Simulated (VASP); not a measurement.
# Si5N (P-1) in VASP: single point with PBE

Aim: the single point of Si5N with PBE.

Everything below comes from runs of VASP 6.6.1. Logs are shortened: lines on timing, memory, paths and dates and some standing lists are left out, and cuts for length are marked.

## Step 1: The cell of the first run

The typed cell holds 6 atoms: a = 5.028 Å, b = 4.759 Å, c = 5.083 Å, α = 81.98°, β = 58.25°, γ = 77.47°.

The cell was generated, and may not be a known phase.

## Step 2: Single point, PBE

INCAR

```
SYSTEM = Si5N
PREC = Accurate ; ENCUT = 600
EDIFF = 1E-6 ; ISMEAR = 0
SIGMA = 0.2 ; LREAL = .False.
LASPH = .True. ; NELM = 120
ALGO = Normal ; ISIF = 2
LWAVE = .False. ; LCHARG = .True.
GGA = PE ; LELF = .True.
LVHAR = .True. ; NBANDS = 22
GGA_COMPAT = .False.
```

KPOINTS

```
regular mesh
0
Gamma
  5 4 3
  0 0 0
```

POSCAR

```
Si5N
1.0
    5.0180802883      0.2795132375      0.1293474135
    0.7907462135      4.6534522416     -0.6092106872
    2.5199439147      0.8639946879      4.3294179881
Si N
5 1
Direct
    0.5000000000      0.0000000000      0.5000000000
    0.6955859546      0.5073083611      0.1040325951
    0.3044140454      0.4926916389      0.8959674049
    0.5000000000      0.0000000000      0.0000000000
    0.0000000000      0.0000000000      0.0000000000
    0.5000000000      0.5000000000      0.5000000000
```

Potentials or basis: VASP PAW PBE potentials, release 64 (Si, N).

Started as:

```
$ cat potpaw_PBE.64/Si/POTCAR potpaw_PBE.64/N/POTCAR > POTCAR
$ mpirun -np 1 vasp_std > vasp.out
```

OUTCAR:

```text
SYSTEM = Si5N
   PREC = Accurate
   ENCUT = 600
   EDIFF = 1E-6
   ISMEAR = 0
   LREAL = .False.
   LASPH = .True.
   NELM = 120
   ISIF = 2
   GGA = PE

 ion  position               nearest neighbor table
   1  0.500  0.000  0.500-   6 2.38   6 2.38   5 2.46   5 2.46   4 2.54   4 2.54   2 2.90   3 2.90
                             3 2.96   2 2.96
   2  0.696  0.507  0.104-   6 1.71   4 2.44   5 2.52   3 2.65   3 2.69   1 2.90   5 2.91   1 2.96
                             4 3.00
   3  0.304  0.493  0.896-   6 1.71   4 2.44   5 2.52   2 2.65   2 2.69   1 2.90   5 2.91   1 2.96
                             4 3.00
   4  0.500  0.000  0.000-   2 2.44   3 2.44   5 2.51   5 2.51   1 2.54   1 2.54   3 3.00   2 3.00

   5  0.000  0.000  0.000-   1 2.46   1 2.46   4 2.51   4 2.51   2 2.52   3 2.52   3 2.91   2 2.91

   6  0.500  0.500  0.500-   2 1.71   3 1.71   1 2.38   1 2.38

  LATTYP: Found a triclinic cell.
 ALAT       =     6.4606630026
 B/A-ratio  =     0.9484435355
 C/A-ratio  =     1.3391244608
 COS(alpha) =     0.0010594347
 COS(beta)  =     0.6560974184
 COS(gamma) =     0.6954653917

  Lattice vectors:

 A1 = (   1.7291977012,  -3.7894575537,   4.9386286753)
 A2 = (   4.2273340748,  -4.3739390041,   0.7385581007)
 A3 = (   0.0218075411,   1.4484761383,   8.5294885627)

Analysis of symmetry for initial positions (statically):
=====================================================================
 Subroutine PRICEL returns:
 Original cell was already a primitive cell.

 Routine SETGRP: Setting up the symmetry group for a
 triclinic supercell.

 Subroutine GETGRP returns: Found  2 space group operations
 (whereof  2 operations were pure point group operations)
 out of a pool of  2 trial point group operations.

The static configuration has the point symmetry S_2 .

Analysis of symmetry for dynamics (positions and initial velocities):
=====================================================================
 Subroutine PRICEL returns:
 Original cell was already a primitive cell.

 Routine SETGRP: Setting up the symmetry group for a
 triclinic supercell.

 Subroutine GETGRP returns: Found  2 space group operations
 (whereof  2 operations were pure point group operations)
 out of a pool of  2 trial point group operations.

The dynamic configuration has the point symmetry S_2 .

 Subroutine INISYM returns: Found  2 space group operations
 (whereof  2 operations are pure point group operations),
 and found     1 'primitive' translations

----------------------------------------------------------------------------------------

                                     Primitive cell

  volume of cell :     100.9248

  direct lattice vectors                    reciprocal lattice vectors
     5.018080288  0.279513238  0.129347414     0.204836563 -0.049132090 -0.109420432
     0.790746213  4.653452242 -0.609210687    -0.010883092  0.212033248 -0.035979621
     2.519943915  0.863994688  4.329417988    -0.007651184  0.031303984  0.229184173

  length of vectors
     5.027523066  4.759310349  5.083351677     0.237370619  0.215339437  0.231438685

  position of ions in fractional coordinates (direct lattice)
     0.500000000  1.000000000  0.500000000
     0.695585955  0.507308361  0.104032595
     0.304414045  0.492691639  0.895967405
     0.500000000  1.000000000  1.000000000
     0.000000000  0.000000000  0.000000000
     0.500000000  0.500000000  0.500000000

  ion indices of the primitive-cell ions
   primitive index   ion index
                 1           1
                 2           2
                 3           3
                 4           4
                 5           5
                 6           6

----------------------------------------------------------------------------------------

 KPOINTS: regular mesh

Automatic generation of k-mesh.
 Grid dimensions read from file:
 generate k-points for:    5    4    3

 Generating k-lattice:

  Cartesian coordinates                     Fractional coordinates (reciprocal lattice)
     0.040967313 -0.009826418 -0.021884086     0.200000000 -0.000000000  0.000000000
    -0.002720773  0.053008312 -0.008994905    -0.000000000  0.250000000 -0.000000000
    -0.002550395  0.010434661  0.076394724    -0.000000000  0.000000000  0.333333333

  Length of vectors
     0.047474124  0.053834859  0.077146228

  Shift w.r.t. Gamma in fractional coordinates (k-lattice)
     0.000000000  0.000000000  0.000000000

 Subroutine IBZKPT returns following result:
 ===========================================

 Found     31 irreducible k-points:

 Following reciprocal coordinates:
            Coordinates               Weight
  0.000000  0.000000  0.000000      1.000000
  0.200000  0.000000  0.000000      2.000000
  0.400000  0.000000  0.000000      2.000000
  0.000000  0.250000  0.000000      2.000000
  0.200000  0.250000  0.000000      2.000000
  0.400000  0.250000  0.000000      2.000000
[... 16 lines left out ...]
  0.200000  0.500000  0.333333      2.000000
  0.400000  0.500000  0.333333      2.000000
 [... further k-points ...]
   k-points           NKPTS =     31   k-points in BZ     NKDIM =     31   number of bands    NBANDS=     22
   number of dos      NEDOS =    301   number of ions     NIONS =      6
   total plane-waves  NPLWV =  67200
   dimension x,y,z NGX =    40 NGY =   40 NGZ =   42
   dimension x,y,z NGXF=    80 NGYF=   80 NGZF=   84
   ions per type =               5   1
   NGX,Y,Z   is equivalent  to a cutoff of  13.23, 13.97, 13.74 a.u.
   NGXF,Y,Z  is equivalent  to a cutoff of  26.45, 27.94, 27.47 a.u.
 SYSTEM =  Si5N
   PREC   = accura    normal or accurate (medium, high low for compatibility)
   ISTART =      0    job   : 0-new  1-cont  2-samecut
   ICHARG =      2    charge: 1-file 2-atom 10-const
   ISPIN  =      1    spin polarized calculation?
   LNONCOLLINEAR =      F non collinear calculations
   LSORBIT =      F    spin-orbit coupling
   LASPH  =      T    aspherical Exc in radial PAW
   ENCUT  =  600.0 eV  44.10 Ry    6.64 a.u.  10.04  9.51 10.15*2*pi/ulx,y,z
   NELM   =    120;   NELMIN=  2; NELMDL= -5     # of ELM steps
   EDIFF  = 0.1E-05   stopping-criterion for ELM
   LREAL  =      F    real-space projection
[... 7 lines left out ...]
   TEBEG  =    0.0;   TEEND  =   0.0 temperature during run
   PSTRESS=    0.0 pullay stress
   NELECT =      25.0000    total number of electrons
   NUPDOWN=      -1.0000    fix difference up-down
   EMIN   =  10.00;   EMAX   =-10.00  energy-range for DOS
   EFERMI =   0.00;   METHOD = LEGACY
   ISMEAR =     0;   SIGMA  =   0.20  broadening in eV -4-tet -1-fermi 0-gaus
   EFERMI_NEDOS =   21; number of points for ismear=-14 and -15
   IALGO  =     38    algorithm
   IMIX   =      4    mixing-type and parameters
     AMIX     =   0.40;   BMIX     =  1.00
     AMIX_MAG =   1.60;   BMIX_MAG =  1.00
  volume/ion in A,a.u.               =      16.82       113.51
  Fermi-wavevector in a.u.,A,eV,Ry     =   1.028148  1.942917 14.382550  1.057088
  Thomas-Fermi vector in A             =   2.162129
   LORBIT       =      0    0 simple, 1 ext, 2 COOP (PROOUT), +10 PAW based schemes
   GGA     = PE    functional components
   LHFCALC =     F    Hartree Fock is set to
   AEXX    =    0.0000 exact exchange contribution
   IVDW    =     0    specifies the selected vdW correction
   LEPSILON=     F    determine dielectric tensor
   LRPA    =     F    only Hartree local field effects (RPA)
 non-spin polarized calculation
 Gauss-broadening in eV      SIGMA  =   0.20
  energy-cutoff  :      600.00
  volume of cell :      100.92
 maximum number of plane-waves:      3390
   NGX = 21   NGY = 19   NGZ = 21

 number of electron      25.0000000 magnetization

 Free energy of the ion-electron system (eV)
  ---------------------------------------------------
  ext. energy  EPLUGINS =         0.00000000
  ---------------------------------------------------
  free energy    TOTEN  =       -32.89536184 eV

  energy without entropy =      -32.83165456  energy(sigma->0) =      -32.86350820

 E-fermi :   6.6235     XC(G=0):  -9.7606

 val. band max:        6.6168419883   @ k =  -0.2000   0.5000   0.3333
 cond. band min:       6.6486332719   @ k =   0.2000   0.0000   0.3333
 fundamental gap:      0.0317912836
 Fermi energy:         6.6235301720

 k-point     1 :       0.0000    0.0000    0.0000
  band No.  band energies     occupation
      1      -9.9454      2.00000
      2      -5.0054      2.00000
      3      -2.7321      2.00000
      4      -0.5669      2.00000
      5      -0.1159      2.00000
      6       0.6148      2.00000
[... 14 lines left out ...]
     21      12.7045      0.00000
     22      14.4480      0.00000

 k-point     2 :       0.2000    0.0000    0.0000
  band No.  band energies     occupation
      1      -9.8865      2.00000
      2      -4.9440      2.00000
      3      -3.0934      2.00000
      4      -0.5382      2.00000
      5      -0.2705      2.00000
      6       0.0392      2.00000
[... 14 lines left out ...]
     21      13.1120      0.00000
     22      13.5761      0.00000

 k-point     3 :       0.4000    0.0000    0.0000
  band No.  band energies     occupation
      1      -9.7862      2.00000
      2      -4.7964      2.00000
      3      -3.6680      2.00000
      4      -0.9915      2.00000
      5      -0.1100      2.00000
      6       0.0026      2.00000
[... 14 lines left out ...]
     21      12.5111      0.00000
     22      12.6631      0.00000

 k-point     4 :       0.0000    0.2500    0.0000
  band No.  band energies     occupation
      1      -9.8377      2.00000
      2      -5.2070      2.00000
      3      -2.5847      2.00000
      4      -1.8274      2.00000
      5       0.5995      2.00000
      6       0.9155      2.00000
[... 14 lines left out ...]
     21      13.8470      0.00000
     22      14.3983      0.00000

 k-point     5 :       0.2000    0.2500    0.0000
  band No.  band energies     occupation
      1      -9.7979      2.00000
      2      -5.0712      2.00000
      3      -2.8958      2.00000
      4      -1.3157      2.00000
      5      -0.8616      2.00000
      6       1.0747      2.00000
[... 14 lines left out ...]
     21      12.9648      0.00000
     22      13.8236      0.00000

 k-point     6 :       0.4000    0.2500    0.0000
  band No.  band energies     occupation
      1      -9.7120      2.00000
      2      -4.7286      2.00000
      3      -3.5233      2.00000
      4      -1.8463      2.00000
      5      -1.0342      2.00000
      6       0.7321      2.00000
[... 14 lines left out ...]
     21      11.7872      0.00000
     22      12.7398      0.00000

 k-point     7 :      -0.4000    0.2500    0.0000
  band No.  band energies     occupation
      1      -9.7005      2.00000
      2      -4.4517      2.00000
      3      -4.0892      2.00000
      4      -1.7525      2.00000
      5      -0.9737      2.00000
      6       0.7005      2.00000
[... 324 lines left out ...]
      6       1.1628      2.00000
[... 14 lines left out ...]
     21      11.9118      0.00000
     22      13.2626      0.00000

 k-point    21 :      -0.2000    0.2500    0.3333
  band No.  band energies     occupation
      1      -9.6389      2.00000
      2      -5.1509      2.00000
      3      -3.1025      2.00000
      4      -2.4877      2.00000
      5      -1.0341      2.00000
      6       1.1155      2.00000
[... 14 lines left out ...]
     21      12.5126      0.00000
     22      12.8499      0.00000

 k-point    22 :       0.0000    0.5000    0.3333
  band No.  band energies     occupation
      1      -9.5943      2.00000
      2      -4.7831      2.00000
      3      -4.1120      2.00000
      4      -2.4905      2.00000
      5       0.1395      2.00000
      6       1.0717      2.00000
[... 14 lines left out ...]
     21      12.3722      0.00000
     22      13.0567      0.00000

 k-point    23 :       0.2000    0.5000    0.3333
  band No.  band energies     occupation
      1      -9.6464      2.00000
      2      -4.9926      2.00000
      3      -3.5758      2.00000
      4      -2.1374      2.00000
      5      -0.5268      2.00000
      6       0.7123      2.00000
[... 14 lines left out ...]
     21      12.0893      0.00000
     22      13.0558      0.00000

 k-point    24 :       0.4000    0.5000    0.3333
  band No.  band energies     occupation
      1      -9.6496      2.00000
      2      -4.7713      2.00000
      3      -3.3556      2.00000
      4      -2.4399      2.00000
      5      -1.0733      2.00000
      6       0.4896      2.00000
[... 14 lines left out ...]
     21      12.2619      0.00000
     22      12.8405      0.00000

 [... further k-points ...]
[... 5 lines left out ...]
  --------------------------------------------------------------------------------------
  -------------------------------------------------------------------------------------
  Total        0.3257538     -0.1680327     -0.1275151     -0.0767715     -0.1916859      0.0228297
  in kB        5.1713274     -2.6675123     -2.0242969     -1.2187449     -3.0430061      0.3624210
  external PRESSURE =       0.1598394 kB  Pullay stress =       0.0000000 kB

 VOLUME and BASIS-vectors are now :
 -----------------------------------------------------------------------------
  energy-cutoff  :      600.00
  volume of cell :      100.92
      direct lattice vectors                 reciprocal lattice vectors
     5.018080288  0.279513238  0.129347414     0.204836563 -0.049132090 -0.109420432
     0.790746213  4.653452242 -0.609210687    -0.010883092  0.212033248 -0.035979621
     2.519943915  0.863994688  4.329417988    -0.007651184  0.031303984  0.229184173

 POSITION                                       TOTAL-FORCE (eV/Angst)
 -----------------------------------------------------------------------------------
      3.76901      0.57175      2.22938         0.000000     -0.000000      0.000000
      4.15381      2.64504      0.23132         0.017603     -0.055833     -0.043610
      4.17496      3.15192      3.61824        -0.017603      0.055833      0.043610
      2.50904      0.13976      0.06467         0.000000      0.000000      0.000000
      0.00000      0.00000      0.00000         0.000000      0.000000      0.000000
      4.16439      2.89848      1.92478         0.000000     -0.000000      0.000000
 -----------------------------------------------------------------------------------
    total drift:                               -0.000000      0.000000     -0.000000

  FREE ENERGIE OF THE ION-ELECTRON SYSTEM (eV)
  ---------------------------------------------------
  free  energy   TOTEN  =       -32.8953618388 eV

  energy  without entropy=      -32.8316545582  energy(sigma->0) =      -32.86350820
```

Run time: 1.7 min. Hardware: 1 thread of Intel Xeon 8481C, shared host; peak memory 0.27 GiB.

What came out:

| Property | Result |
| --- | --- |
| Free energy | -32.8954 eV |
| Pressure | 0.0 GPa |
| Largest force | 0.073 eV/Å |
| Band gap on the k mesh | zero (an odd number of electrons rules out a gap without spin polarisation) |

Forces on the atoms (eV/Å):
```
Si   0.000  0.000  0.000
Si   0.018 -0.056 -0.044
Si  -0.018  0.056  0.044
Si   0.000  0.000  0.000
Si   0.000  0.000  0.000
N    0.000  0.000  0.000
```

Caveat: the k points lie up to 0.42 Å⁻¹ apart, too coarse for converged energies and pressures of a metal; an odd number of electrons without spin polarisation forces a metal; a magnetic or distorted state may lie lower.

The gap in the log of VASP goes by the Fermi energy; the results here count the filled bands.